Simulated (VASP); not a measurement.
# Tl (R-3m) in VASP: single point with PBEsol

Aim: the single point of Tl with PBEsol.

All numbers are computed with VASP 6.6.1; they aren't measurements. Logs are shortened: lines on timing, memory, paths and dates and some standing lists are left out, and cuts for length are marked.

## Step 1: The cell of the first run

Symmetry: R-3m, No. 166, trigonal system. Conventional cell: a = 3.457 Å, b = 3.457 Å, c = 24.790 Å, α = 90.00°, β = 90.00°, γ = 120.00°. Within 4.5 Å of Tl (site symmetry -3m) lie 12 Tl at 3.42 to 3.46 Å. Tl (site symmetry 3m) has 12 Tl at 3.37 to 3.46 Å within 4.4 Å.

## Step 2: Single point, PBEsol

INCAR reads:

```
PREC = Accurate
ENCUT = 520
EDIFF = 1E-6
ISMEAR = 0
SIGMA = 0.1
LREAL = False
LASPH = True
NELM = 80
ALGO = Fast
ISIF = 2
LWAVE = False
LCHARG = True
GGA = PS
LELF = True
LVHAR = True
NBANDS = 26
```

KPOINTS reads:

```
Automatic mesh
0
Gamma
  12 12 12
```

POSCAR reads:

```
Tl
1.0
    1.7282689689      0.9978165544      8.2631741595
   -1.7282689689      0.9978165544      8.2631741595
    0.0000000000     -1.9956331089      8.2631741595
Tl
3
Direct
    0.0000000000      0.0000000000      0.0000000000
    0.7786212436      0.7786212436      0.7786212436
    0.2213787564      0.2213787564      0.2213787564
```

Potentials or basis: VASP PAW PBE potentials, release 64 (Tl_d).

The run is started by

```sh
$ cat potpaw_PBE.64/Tl_d/POTCAR > POTCAR
$ mpirun -np 1 vasp_std > vasp.out
```

OUTCAR:

```text
PREC = Accurate
   ENCUT = 520
   EDIFF = 1E-6
   ISMEAR = 0
   LREAL = False
   LASPH = True
   NELM = 80
   ISIF = 2
   GGA = PS

 ion  position               nearest neighbor table
   1  0.000  0.000  0.000-   2 3.42   2 3.42   3 3.42   3 3.42   2 3.42   3 3.42
   2  0.779  0.779  0.779-   3 3.37   3 3.37   3 3.37   1 3.42   1 3.42   1 3.42
   3  0.221  0.221  0.221-   2 3.37   2 3.37   2 3.37   1 3.42   1 3.42   1 3.42

  LATTYP: Found a trigonal (rhomboedric) cell.
 ALAT       =     8.5007410674
 COS(alpha) =     0.9173316852

  Lattice vectors:

 A1 = (   1.7282689689,   0.9978165544,   8.2631741595)
 A2 = (  -1.7282689689,   0.9978165544,   8.2631741595)
 A3 = (   0.0000000000,  -1.9956331089,   8.2631741595)

Analysis of symmetry for initial positions (statically):
=====================================================================
 Subroutine PRICEL returns:
 Original cell was already a primitive cell.

 Routine SETGRP: Setting up the symmetry group for a
 trigonal (rhombohedral) supercell.

 Subroutine GETGRP returns: Found 12 space group operations
 (whereof 12 operations were pure point group operations)
 out of a pool of 12 trial point group operations.

The static configuration has the point symmetry D_3d.

Analysis of symmetry for dynamics (positions and initial velocities):
=====================================================================
 Subroutine PRICEL returns:
 Original cell was already a primitive cell.

 Routine SETGRP: Setting up the symmetry group for a
 trigonal (rhombohedral) supercell.

 Subroutine GETGRP returns: Found 12 space group operations
 (whereof 12 operations were pure point group operations)
 out of a pool of 12 trial point group operations.

The dynamic configuration has the point symmetry D_3d.

 Subroutine INISYM returns: Found 12 space group operations
 (whereof 12 operations are pure point group operations),
 and found     1 'primitive' translations

----------------------------------------------------------------------------------------

                                     Primitive cell

  volume of cell :      85.4988

  direct lattice vectors                    reciprocal lattice vectors
     1.728268969  0.997816554  8.263174160     0.289306820  0.167031371  0.040339623
    -1.728268969  0.997816554  8.263174160    -0.289306820  0.167031371  0.040339623
     0.000000000 -1.995633109  8.263174160     0.000000000 -0.334062741  0.040339623

  length of vectors
     8.500741067  8.500741067  8.500741067     0.336489525  0.336489525  0.336489525

  position of ions in fractional coordinates (direct lattice)
     0.000000000  0.000000000  0.000000000
     0.778621244  0.778621244  0.778621244
     0.221378756  0.221378756  0.221378756

  ion indices of the primitive-cell ions
   primitive index   ion index
                 1           1
                 2           2
                 3           3

----------------------------------------------------------------------------------------

 KPOINTS: Automatic mesh

Automatic generation of k-mesh.
 Grid dimensions read from file:
 generate k-points for:   12   12   12

 Generating k-lattice:

  Cartesian coordinates                     Fractional coordinates (reciprocal lattice)
     0.024108902  0.013919281  0.003361635     0.083333333  0.000000000  0.000000000
    -0.024108902  0.013919281  0.003361635     0.000000000  0.083333333  0.000000000
     0.000000000 -0.027838562  0.003361635     0.000000000  0.000000000  0.083333333

  Length of vectors
     0.028040794  0.028040794  0.028040794

  Shift w.r.t. Gamma in fractional coordinates (k-lattice)
     0.000000000  0.000000000  0.000000000

 Subroutine IBZKPT returns following result:
 ===========================================

 Found    189 irreducible k-points:

 Following reciprocal coordinates:
            Coordinates               Weight
  0.000000  0.000000  0.000000      1.000000
  0.083333  0.000000  0.000000      6.000000
  0.166667  0.000000 -0.000000      6.000000
  0.250000 -0.000000  0.000000      6.000000
  0.333333 -0.000000  0.000000      6.000000
  0.416667 -0.000000  0.000000      6.000000
[... 16 lines left out ...]
  0.500000  0.166667 -0.000000     12.000000
 -0.416667  0.166667 -0.000000     12.000000
 [... further k-points ...]
   k-points           NKPTS =    189   k-points in BZ     NKDIM =    189   number of bands    NBANDS=     26
   number of dos      NEDOS =    301   number of ions     NIONS =      3
   total plane-waves  NPLWV = 262144
   dimension x,y,z NGX =    64 NGY =   64 NGZ =   64
   dimension x,y,z NGXF=   128 NGYF=  128 NGZF=  128
   ions per type =               3
   NGX,Y,Z   is equivalent  to a cutoff of  12.52, 12.52, 12.52 a.u.
   NGXF,Y,Z  is equivalent  to a cutoff of  25.03, 25.03, 25.03 a.u.
 SYSTEM =  unknown system
   PREC   = accura    normal or accurate (medium, high low for compatibility)
   ISTART =      0    job   : 0-new  1-cont  2-samecut
   ICHARG =      2    charge: 1-file 2-atom 10-const
   ISPIN  =      1    spin polarized calculation?
   LNONCOLLINEAR =      F non collinear calculations
   LSORBIT =      F    spin-orbit coupling
   LASPH  =      T    aspherical Exc in radial PAW
   ENCUT  =  520.0 eV  38.22 Ry    6.18 a.u.  15.81 15.81 15.81*2*pi/ulx,y,z
   NELM   =     80;   NELMIN=  2; NELMDL= -5     # of ELM steps
   EDIFF  = 0.1E-05   stopping-criterion for ELM
   LREAL  =      F    real-space projection
   EDIFFG = 0.1E-04   stopping-criterion for IOM
   NSW    =      0    number of steps for IOM
   IBRION =     -1    ionic relax: 0-MD 1-quasi-New 2-CG
   NFREE  =      0    steps in history (QN), initial steepest desc. (CG)
   ISIF   =      2    stress and relaxation
   ISYM   =      2    0-nonsym 1-usesym 2-fastsym
   POTIM  = 0.5000    time-step for ionic-motion
   TEBEG  =    0.0;   TEEND  =   0.0 temperature during run
   PSTRESS=    0.0 pullay stress
   NELECT =      39.0000    total number of electrons
   NUPDOWN=      -1.0000    fix difference up-down
   EMIN   =  10.00;   EMAX   =-10.00  energy-range for DOS
   EFERMI =   0.00;   METHOD = LEGACY
   ISMEAR =     0;   SIGMA  =   0.10  broadening in eV -4-tet -1-fermi 0-gaus
   EFERMI_NEDOS =   21; number of points for ismear=-14 and -15
   IALGO  =     68    algorithm
   IMIX   =      4    mixing-type and parameters
     AMIX     =   0.40;   BMIX     =  1.00
     AMIX_MAG =   1.60;   BMIX_MAG =  1.00
  volume/ion in A,a.u.               =      28.50       192.32
  Fermi-wavevector in a.u.,A,eV,Ry     =   1.260210  2.381452 21.607815  1.588130
  Thomas-Fermi vector in A             =   2.393731
   LORBIT       =      0    0 simple, 1 ext, 2 COOP (PROOUT), +10 PAW based schemes
   GGA     = PS    functional components
   LHFCALC =     F    Hartree Fock is set to
   AEXX    =    0.0000 exact exchange contribution
   IVDW    =     0    specifies the selected vdW correction
   LEPSILON=     F    determine dielectric tensor
   LRPA    =     F    only Hartree local field effects (RPA)
 non-spin polarized calculation
 RMM-DIIS sequential band-by-band and
 Gauss-broadening in eV      SIGMA  =   0.10
  energy-cutoff  :      520.00
  volume of cell :       85.50
 maximum number of plane-waves:      2326
   NGX = 31   NGY = 31   NGZ = 31

 number of electron      38.9999994 magnetization

 Free energy of the ion-electron system (eV)
  ---------------------------------------------------
  ext. energy  EPLUGINS =         0.00000000
  ---------------------------------------------------
  free energy    TOTEN  =        -7.86626030 eV

  energy without entropy =       -7.85956990  energy(sigma->0) =       -7.86291510

 E-fermi :   6.4223     XC(G=0): -10.3837

 val. band max:        6.4095958435   @ k =  -0.3333   0.3333   0.2500
 cond. band min:       6.4230491266   @ k =  -0.4167  -0.4167   0.2500
 fundamental gap:      0.0134532830
 Fermi energy:         6.4223137170

 k-point     1 :       0.0000    0.0000    0.0000
  band No.  band energies     occupation
      1      -5.2716      2.00000
      2      -5.2550      2.00000
      3      -5.1280      2.00000
      4      -5.1280      2.00000
      5      -5.0947      2.00000
      6      -5.0847      2.00000
[... 18 lines left out ...]
     25      16.5018      0.00000
     26      16.5455      0.00000

 k-point     2 :       0.0833    0.0000    0.0000
  band No.  band energies     occupation
      1      -5.2562      2.00000
      2      -5.2340      2.00000
      3      -5.1351      2.00000
      4      -5.1198      2.00000
      5      -5.1046      2.00000
      6      -5.0596      2.00000
[... 18 lines left out ...]
     25      15.4127      0.00000
     26      16.3318      0.00000

 k-point     3 :       0.1667    0.0000   -0.0000
  band No.  band energies     occupation
      1      -5.2566      2.00000
      2      -5.2287      2.00000
      3      -5.1370      2.00000
      4      -5.1124      2.00000
      5      -5.0621      2.00000
      6      -5.0620      2.00000
[... 18 lines left out ...]
     25      13.6401      0.00000
     26      15.5990      0.00000

 k-point     4 :       0.2500   -0.0000    0.0000
  band No.  band energies     occupation
      1      -5.3090      2.00000
      2      -5.2696      2.00000
      3      -5.1774      2.00000
      4      -5.1096      2.00000
      5      -5.0859      2.00000
      6      -5.0712      2.00000
[... 18 lines left out ...]
     25      12.6779      0.00000
     26      14.7189      0.00000
[... 496 lines left out ...]
      1      -5.3030      2.00000
      2      -5.2650      2.00000
      3      -5.2070      2.00000
      4      -5.1617      2.00000
      5      -5.1379      2.00000
      6      -5.0959      2.00000
[... 18 lines left out ...]
     25      11.8854      0.00000
     26      12.5988      0.00000

 k-point    23 :       0.5000    0.1667   -0.0000
  band No.  band energies     occupation
      1      -5.3320      2.00000
      2      -5.2954      2.00000
      3      -5.2349      2.00000
      4      -5.2087      2.00000
      5      -5.1558      2.00000
      6      -5.0964      2.00000
[... 18 lines left out ...]
     25      12.0708      0.00000
     26      12.5216      0.00000

 k-point    24 :      -0.4167    0.1667   -0.0000
  band No.  band energies     occupation
      1      -5.3462      2.00000
      2      -5.3054      2.00000
      3      -5.2536      2.00000
      4      -5.2223      2.00000
      5      -5.1459      2.00000
      6      -5.0992      2.00000
[... 18 lines left out ...]
     25      11.6464      0.00000
     26      11.9025      0.00000

 [... further k-points ...]

------------------------ aborting loop because EDIFF is reached ----------------------------------------

  FORCE on cell =-STRESS in cart. coord.  units (eV):
  Direction    XX          YY          ZZ          XY          YZ          ZX
  --------------------------------------------------------------------------------------
  -------------------------------------------------------------------------------------
  Total       -0.0289757     -0.0289757     -0.0624056      0.0000000      0.0000000     -0.0000000
  in kB       -0.5429808     -0.5429808     -1.1694301      0.0000000      0.0000000     -0.0000000
  external PRESSURE =      -0.7517972 kB  Pullay stress =       0.0000000 kB

 VOLUME and BASIS-vectors are now :
 -----------------------------------------------------------------------------
  energy-cutoff  :      520.00
  volume of cell :       85.50
      direct lattice vectors                 reciprocal lattice vectors
     1.728268969  0.997816554  8.263174160     0.289306820  0.167031371  0.040339623
    -1.728268969  0.997816554  8.263174160    -0.289306820  0.167031371  0.040339623
     0.000000000 -1.995633109  8.263174160     0.000000000 -0.334062741  0.040339623

 POSITION                                       TOTAL-FORCE (eV/Angst)
 -----------------------------------------------------------------------------------
      0.00000      0.00000      0.00000         0.000000     -0.000000      0.000000
      0.00000     -0.00000     19.30165         0.000000      0.000000     -0.001339
      0.00000     -0.00000      5.48787         0.000000     -0.000000      0.001339
 -----------------------------------------------------------------------------------
    total drift:                                0.000000      0.000000     -0.000000

  FREE ENERGIE OF THE ION-ELECTRON SYSTEM (eV)
  ---------------------------------------------------
  free  energy   TOTEN  =        -7.8662603028 eV

  energy  without entropy=       -7.8595699005  energy(sigma->0) =       -7.86291510
```

Run time: 13 min. Hardware: 1 thread of Intel Xeon 6975P-C (Granite Rapids), shared host; peak memory 0.76 GiB.

What came out:

| Quantity | Value |
| --- | --- |
| Free energy | -7.8663 eV |
| Pressure | -0.1 GPa |
| Band gap on the k mesh | zero (an odd number of electrons rules out a gap without spin polarisation) |

Caveat: the PAW data sets were made with another functional, which shifts forces and pressure a little; spin-orbit coupling is left out, which moves the levels of the heavy elements.
